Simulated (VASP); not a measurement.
# Sc (P6_3/mmc) in VASP: further runs

Runs on Sc. Level: PBEsol. Tasks: single point.

Everything below comes from runs of VASP 6.6.1. Logs are shortened: lines on timing, memory, paths and dates and some standing lists are left out, and cuts for length are marked.

## 1. The cell of the first run

It takes space group P6_3/mmc (No. 194, hexagonal). The conventional cell has a = 3.278 Å, b = 3.278 Å, c = 5.083 Å, α = 90.00°, β = 90.00°, γ = 120.00°. Within 4.2 Å of Sc (site symmetry -6m2) lie 12 Sc at 3.17 to 3.28 Å.

## 2. Single point, PBEsol

Contents of INCAR:

```
SYSTEM = Sc
PREC = Accurate ; ENCUT = 520
EDIFF = 1E-7 ; ISMEAR = 0
SIGMA = 0.1 ; LREAL = .False.
LASPH = .True. ; NELM = 100
ALGO = Fast ; ISIF = 2
LWAVE = .False. ; LCHARG = .False.
GGA = PS ; NBANDS = 18
```

Contents of KPOINTS:

```
Automatic mesh
0
Gamma
  12 12 8
  0 0 0
```

Contents of POSCAR:

```
Sc
1.0
    3.2776241278      0.0000000000      0.0000000000
   -1.6388120639      2.8385057587      0.0000000000
    0.0000000000      0.0000000000      5.0827141913
Sc
2
Direct
    0.3333333333      0.6666666667      0.2500000000
    0.6666666667      0.3333333333      0.7500000000
```

Potentials or basis: VASP PAW PBE potentials, release 64 (Sc_sv).

On the command line:

```
$ cat potpaw_PBE.64/Sc_sv/POTCAR > POTCAR
$ mpirun -np 1 vasp_std > vasp.out
```

OUTCAR:

```text
SYSTEM = Sc
   PREC = Accurate
   ENCUT = 520
   EDIFF = 1E-7
   ISMEAR = 0
   LREAL = .False.
   LASPH = .True.
   NELM = 100
   ISIF = 2
   GGA = PS

 ion  position               nearest neighbor table
   1  0.333  0.667  0.250-   2 3.17   2 3.17   2 3.17   2 3.17   2 3.17   2 3.17
   2  0.667  0.333  0.750-   1 3.17   1 3.17   1 3.17   1 3.17   1 3.17   1 3.17

  LATTYP: Found a hexagonal cell.
 ALAT       =     3.2776241278
 C/A-ratio  =     1.5507312593

  Lattice vectors:

 A1 = (   3.2776241278,   0.0000000000,   0.0000000000)
 A2 = (  -1.6388120639,   2.8385057587,   0.0000000000)
 A3 = (   0.0000000000,   0.0000000000,   5.0827141913)

Analysis of symmetry for initial positions (statically):
=====================================================================
 Subroutine PRICEL returns:
 Original cell was already a primitive cell.

 Routine SETGRP: Setting up the symmetry group for a
 hexagonal supercell.

 Subroutine GETGRP returns: Found 24 space group operations
 (whereof 12 operations were pure point group operations)
 out of a pool of 24 trial point group operations.

The static configuration has the point symmetry D_3d.
 The point group associated with its full space group is D_6h.

Analysis of symmetry for dynamics (positions and initial velocities):
=====================================================================
 Subroutine PRICEL returns:
 Original cell was already a primitive cell.

 Routine SETGRP: Setting up the symmetry group for a
 hexagonal supercell.

 Subroutine GETGRP returns: Found 24 space group operations
 (whereof 12 operations were pure point group operations)
 out of a pool of 24 trial point group operations.

The dynamic configuration has the point symmetry D_3d.
 The point group associated with its full space group is D_6h.

 Subroutine INISYM returns: Found 24 space group operations
 (whereof 12 operations are pure point group operations),
 and found     1 'primitive' translations

----------------------------------------------------------------------------------------

                                     Primitive cell

  volume of cell :      47.2873

  direct lattice vectors                    reciprocal lattice vectors
     3.277624128  0.000000000  0.000000000     0.305099048  0.176149017  0.000000000
    -1.638812064  2.838505759  0.000000000     0.000000000  0.352298035  0.000000000
     0.000000000  0.000000000  5.082714191     0.000000000  0.000000000  0.196745275

  length of vectors
     3.277624128  3.277624128  5.082714191     0.352298035  0.352298035  0.196745275

  position of ions in fractional coordinates (direct lattice)
     0.333333333  0.666666667  0.250000000
     0.666666667  0.333333333  0.750000000

  ion indices of the primitive-cell ions
   primitive index   ion index
                 1           1
                 2           2

----------------------------------------------------------------------------------------

 KPOINTS: Automatic mesh

Automatic generation of k-mesh.
 Grid dimensions read from file:
 generate k-points for:   12   12    8

 Generating k-lattice:

  Cartesian coordinates                     Fractional coordinates (reciprocal lattice)
     0.025424921  0.014679085  0.000000000     0.083333333  0.000000000  0.000000000
     0.000000000  0.029358170  0.000000000     0.000000000  0.083333333  0.000000000
     0.000000000  0.000000000  0.024593159     0.000000000  0.000000000  0.125000000

  Length of vectors
     0.029358170  0.029358170  0.024593159

  Shift w.r.t. Gamma in fractional coordinates (k-lattice)
     0.000000000  0.000000000  0.000000000

 Subroutine IBZKPT returns following result:
 ===========================================

 Found     95 irreducible k-points:

 Following reciprocal coordinates:
            Coordinates               Weight
  0.000000  0.000000  0.000000      1.000000
  0.083333  0.000000  0.000000      6.000000
  0.166667  0.000000  0.000000      6.000000
  0.250000  0.000000  0.000000      6.000000
  0.333333  0.000000  0.000000      6.000000
  0.416667 -0.000000  0.000000      6.000000
[... 16 lines left out ...]
  0.250000  0.000000  0.125000     12.000000
  0.333333  0.000000  0.125000     12.000000
 [... further k-points ...]
   k-points           NKPTS =     95   k-points in BZ     NKDIM =     95   number of bands    NBANDS=     18
   number of dos      NEDOS =    301   number of ions     NIONS =      2
   total plane-waves  NPLWV =  23040
   dimension x,y,z NGX =    24 NGY =   24 NGZ =   40
   dimension x,y,z NGXF=    48 NGYF=   48 NGZF=   80
   ions per type =               2
   NGX,Y,Z   is equivalent  to a cutoff of  12.17, 12.17, 13.08 a.u.
   NGXF,Y,Z  is equivalent  to a cutoff of  24.35, 24.35, 26.17 a.u.
 SYSTEM =  Sc
   PREC   = accura    normal or accurate (medium, high low for compatibility)
   ISTART =      0    job   : 0-new  1-cont  2-samecut
   ICHARG =      2    charge: 1-file 2-atom 10-const
   ISPIN  =      1    spin polarized calculation?
   LNONCOLLINEAR =      F non collinear calculations
   LSORBIT =      F    spin-orbit coupling
   LASPH  =      T    aspherical Exc in radial PAW
   ENCUT  =  520.0 eV  38.22 Ry    6.18 a.u.   6.09  6.09  9.45*2*pi/ulx,y,z
   NELM   =    100;   NELMIN=  2; NELMDL= -5     # of ELM steps
   EDIFF  = 0.1E-06   stopping-criterion for ELM
   LREAL  =      F    real-space projection
   EDIFFG = 0.1E-05   stopping-criterion for IOM
   NSW    =      0    number of steps for IOM
   IBRION =     -1    ionic relax: 0-MD 1-quasi-New 2-CG
   NFREE  =      0    steps in history (QN), initial steepest desc. (CG)
   ISIF   =      2    stress and relaxation
   ISYM   =      2    0-nonsym 1-usesym 2-fastsym
   POTIM  = 0.5000    time-step for ionic-motion
   TEBEG  =    0.0;   TEEND  =   0.0 temperature during run
   PSTRESS=    0.0 pullay stress
   NELECT =      22.0000    total number of electrons
   NUPDOWN=      -1.0000    fix difference up-down
   EMIN   =  10.00;   EMAX   =-10.00  energy-range for DOS
   EFERMI =   0.00;   METHOD = LEGACY
   ISMEAR =     0;   SIGMA  =   0.10  broadening in eV -4-tet -1-fermi 0-gaus
   EFERMI_NEDOS =   21; number of points for ismear=-14 and -15
   IALGO  =     68    algorithm
   IMIX   =      4    mixing-type and parameters
     AMIX     =   0.40;   BMIX     =  1.00
     AMIX_MAG =   1.60;   BMIX_MAG =  1.00
  volume/ion in A,a.u.               =      23.64       159.56
  Fermi-wavevector in a.u.,A,eV,Ry     =   1.268530  2.397175 21.894076  1.609169
  Thomas-Fermi vector in A             =   2.401620
   LORBIT       =      0    0 simple, 1 ext, 2 COOP (PROOUT), +10 PAW based schemes
   GGA     = PS    functional components
   LHFCALC =     F    Hartree Fock is set to
   AEXX    =    0.0000 exact exchange contribution
   IVDW    =     0    specifies the selected vdW correction
   LEPSILON=     F    determine dielectric tensor
   LRPA    =     F    only Hartree local field effects (RPA)
 non-spin polarized calculation
 RMM-DIIS sequential band-by-band and
 Gauss-broadening in eV      SIGMA  =   0.10
  energy-cutoff  :      520.00
  volume of cell :       47.29
 maximum number of plane-waves:      1296
   NGX = 13   NGY = 13   NGZ = 19

 number of electron      22.0000009 magnetization

 Free energy of the ion-electron system (eV)
  ---------------------------------------------------
  ext. energy  EPLUGINS =         0.00000000
  ---------------------------------------------------
  free energy    TOTEN  =       -13.22151141 eV

  energy without entropy =      -13.20256041  energy(sigma->0) =      -13.21203591

 E-fermi :   3.8159     XC(G=0): -10.1608

 val. band max:        3.8111292278   @ k =   0.5000   0.0000   0.3750
 cond. band min:       3.8201977769   @ k =   0.2500   0.1667   0.3750
 fundamental gap:      0.0090685492
 Fermi energy:         3.8159398908

 k-point     1 :       0.0000    0.0000    0.0000
  band No.  band energies     occupation
      1     -45.2797      2.00000
      2     -45.1915      2.00000
      3     -24.2419      2.00000
      4     -23.8424      2.00000
      5     -23.8424      2.00000
      6     -23.7635      2.00000
[... 10 lines left out ...]
     17       6.2001      0.00000
     18       6.2002      0.00000

 k-point     2 :       0.0833    0.0000    0.0000
  band No.  band energies     occupation
      1     -45.2757      2.00000
      2     -45.1903      2.00000
      3     -24.2313      2.00000
      4     -23.8623      2.00000
      5     -23.8494      2.00000
      6     -23.7846      2.00000
[... 10 lines left out ...]
     17       6.0772      0.00000
     18       6.1019      0.00000

 k-point     3 :       0.1667    0.0000    0.0000
  band No.  band energies     occupation
      1     -45.2648      2.00000
      2     -45.1871      2.00000
      3     -24.2010      2.00000
      4     -23.9170      2.00000
      5     -23.8679      2.00000
      6     -23.8408      2.00000
[... 10 lines left out ...]
     17       6.2616      0.00000
     18       6.3311      0.00000

 k-point     4 :       0.2500    0.0000    0.0000
  band No.  band energies     occupation
      1     -45.2490      2.00000
      2     -45.1835      2.00000
      3     -24.1552      2.00000
      4     -23.9928      2.00000
      5     -23.9150      2.00000
      6     -23.8922      2.00000
[... 375 lines left out ...]
      4     -23.9114      2.00000
      5     -23.8644      2.00000
      6     -23.8536      2.00000
[... 10 lines left out ...]
     17       6.3372      0.00000
     18       6.4167      0.00000

 k-point    23 :       0.2500    0.0000    0.1250
  band No.  band energies     occupation
      1     -45.2466      2.00000
      2     -45.1860      2.00000
      3     -24.1512      2.00000
      4     -23.9815      2.00000
      5     -23.9282      2.00000
      6     -23.8881      2.00000
[... 10 lines left out ...]
     17       6.7192      0.00000
     18       6.7303      0.00000

 k-point    24 :       0.3333    0.0000    0.1250
  band No.  band energies     occupation
      1     -45.2299      2.00000
      2     -45.1832      2.00000
      3     -24.1277      2.00000
      4     -24.0355      2.00000
      5     -23.9961      2.00000
      6     -23.9111      2.00000
[... 10 lines left out ...]
     17       7.1767      0.00000
     18       7.2007      0.00000

 [... further k-points ...]

------------------------ aborting loop because EDIFF is reached ----------------------------------------

  FORCE on cell =-STRESS in cart. coord.  units (eV):
  Direction    XX          YY          ZZ          XY          YZ          ZX
  --------------------------------------------------------------------------------------
  -------------------------------------------------------------------------------------
  Total       -0.0227959     -0.0227959      0.0086729      0.0000000      0.0000000     -0.0000000
  in kB       -0.7723659     -0.7723659      0.2938544      0.0000000      0.0000000     -0.0000000
  external PRESSURE =      -0.4169592 kB  Pullay stress =       0.0000000 kB

 VOLUME and BASIS-vectors are now :
 -----------------------------------------------------------------------------
  energy-cutoff  :      520.00
  volume of cell :       47.29
      direct lattice vectors                 reciprocal lattice vectors
     3.277624128  0.000000000  0.000000000     0.305099048  0.176149017  0.000000000
    -1.638812064  2.838505759  0.000000000     0.000000000  0.352298035  0.000000000
     0.000000000  0.000000000  5.082714191     0.000000000  0.000000000  0.196745275

 POSITION                                       TOTAL-FORCE (eV/Angst)
 -----------------------------------------------------------------------------------
     -0.00000      1.89234      1.27068         0.000000      0.000000      0.000000
      1.63881      0.94617      3.81204        -0.000000     -0.000000      0.000000
 -----------------------------------------------------------------------------------
    total drift:                               -0.000000      0.000000     -0.000000

  FREE ENERGIE OF THE ION-ELECTRON SYSTEM (eV)
  ---------------------------------------------------
  free  energy   TOTEN  =       -13.2215114079 eV

  energy  without entropy=      -13.2025604051  energy(sigma->0) =      -13.21203591
```

It took 2.4 min on 1 thread of Intel Xeon 8259CL, shared host; peak memory 0.2 GiB.

Results:

| Item | Value |
| --- | --- |
| Free energy | -13.2215 eV |
| Pressure | 0.0 GPa |
| Band gap on the k mesh | zero (bands 11 and 12 overlap by 1.58 eV) |

Caveat: the PAW data sets were made with another functional, which shifts forces and pressure a little.

## 3. Single point, PBEsol

This run uses another cell than the first one, of 18.98 Å³/atom.

Contents of INCAR:

```
SYSTEM = Sc
PREC = Accurate ; ENCUT = 500
EDIFF = 1E-6 ; ISMEAR = 0
SIGMA = 0.1 ; LREAL = .FALSE.
LASPH = .TRUE. ; NELM = 120
ALGO = Normal ; ISIF = 2
LWAVE = .FALSE. ; LCHARG = .FALSE.
GGA = PS ; NBANDS = 18
GGA_COMPAT = .FALSE.
```

Contents of KPOINTS:

```
Automatic mesh
0
G
  6 6 4
  0 0 0
```

Contents of POSCAR:

```
Sc
1.0
    3.0251956938      0.0000000000      0.0000000000
   -1.5125978469      2.6198963222      0.0000000000
    0.0000000000      0.0000000000      4.7884691682
Sc
2
Direct
    0.3333333333      0.6666666667      0.2500000000
    0.6666666667      0.3333333333      0.7500000000
```

Potentials or basis: VASP PAW PBE potentials, release 64 (Sc_sv).

On the command line:

```
$ cat potpaw_PBE.64/Sc_sv/POTCAR > POTCAR
$ mpirun -np 1 vasp_std > vasp.out
```

It took 15 s on 1 thread of Intel Xeon Platinum 8375C at 2.90GHz (Ice Lake), shared host; peak memory 0.15 GiB.

It converged, with:

| Property | Result |
| --- | --- |
| Free energy | -12.7690 eV |
| Pressure | 18.1 GPa |
| Band gap on the k mesh | zero (bands 11 and 12 overlap by 1.92 eV) |

Stress tensor (GPa, compression positive):
```
19.33  0.00  0.00
 0.00 19.33  0.00
 0.00  0.00 15.73
```

Levels at points of the mesh, in eV from the Fermi level:
```
           k point  band 9  band 10  band 11  band 12  band 13  band 14
(0.00, 0.00, 0.00)   -5.58    -2.13     1.24     1.83     1.83     2.06
(0.50, 0.00, 0.00)   -1.76    -1.57    -1.20    -0.01     1.54     1.58
(0.00, 0.00, 0.50)   -3.74    -3.74     1.00     1.00     1.74     1.74
(0.50, 0.00, 0.50)   -1.98    -1.98    -0.04    -0.04     1.93     1.93
```

Caveat: the k points lie up to 0.40 Å⁻¹ apart, too coarse for converged energies and pressures of a metal; the PAW data sets were made with another functional, which shifts forces and pressure a little.
